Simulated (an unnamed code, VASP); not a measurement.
# One calculation of H, two programs

File INCAR:

```
  ALGO = Normal
  DIPOL = 0.5 0.5 0.642
  EDIFF = 1E-7
  ENCUT = 520
  GGA = PE
  IDIPOL = 3
  ISIF = 2
  ISMEAR = 0
  IVDW = 12
  LASPH = T
  LCHARG = F
  LDIPOL = T
  LREAL = F
  LWAVE = F
  NBANDS = 8
  NELM = 60
  PREC = Accurate
  SIGMA = 0.05
```

Contents of KPOINTS:

```
k-points
0
Gamma
  3 3 1
```

POSCAR

```
H
1.0
    6.1499993378      0.0000000000      0.0000000000
   -3.0749996689      5.3260556598      0.0000000000
    0.0000000000      0.0000000000     23.6491351110
H
2
Direct
   -0.0023424426      0.0000003306      0.6419656698
   -0.5001353450     -0.4976981039      0.6419949231
```

Input for the unnamed code:

```yaml
crystal:
  lattice:
    - [6.1499993378, 0.0, 0.0]
    - [-3.0749996689, 5.3260556598, 0.0]
    - [0.0, 0.0, 23.649135111]
  atoms:
    - { symbol: H, position: [-0.0023424426, 3.306e-07, 0.6419656698] }
    - { symbol: H, position: [-0.500135345, -0.4976981039, 0.6419949231] }
basis:
  ecutwfc: 420
kpoints:
  mp_grid: { grid: [3, 3, 1] }
hamiltonian:
  xc: pbe
  dispersion: d3bj
scf:
  occupations: { method: gaussian, width: 0.05 }
output:
  forces: true
  eigenvalues: true
  write_density: true
  volumetric_format: npy
efield:
  axis: 3
  dipole_correction: true
  ramp_width: 0.04
```

Alike in both runs: task single point; functional PBE; dispersion D3(BJ); k mesh 3 × 3 × 1; occupations gaussian, width 0.05 eV; no spin polarisation.

|  | VASP | unnamed code |
| --- | --- | --- |
| version | VASP 6.6.1 | unnamed code |
| potentials or method | VASP PAW PBE potentials, release 64 (H) | scalar-relativistic, plane waves, PAW |
| plane-wave cutoff (eV) | 520 | 420 |
| valence electrons in the cell | 2 | 2 |

```tsv
	VASP	unnamed code	unnamed code less VASP
gap on the k mesh at the Fermi level (eV)	0.53	0.53	0.000
rms of the force components (eV/Å)	0.026	0.026	+0.0001
```

Atom by atom the forces differ by 0.000 eV/Å (rms over components).

How long it took:

|  | unnamed code | VASP |
| --- | --- | --- |
| wall time | 2.1 s | not given |
| run on | 2 threads | 1 core |
| processor | Arm Neoverse V1 | virtual AMD Turin |
| launch command | `dft run input.yaml --threads 2 --pin off --max-ram 6144MiB --backend cpu --events-out ev --progress --plain --runs-dir out` | `mpirun -np 1 vasp_std > vasp.out` |

Each time is that of a single run on a shared host, so it is rough. A time includes anything else that the run computed. The unnamed code was a development build.
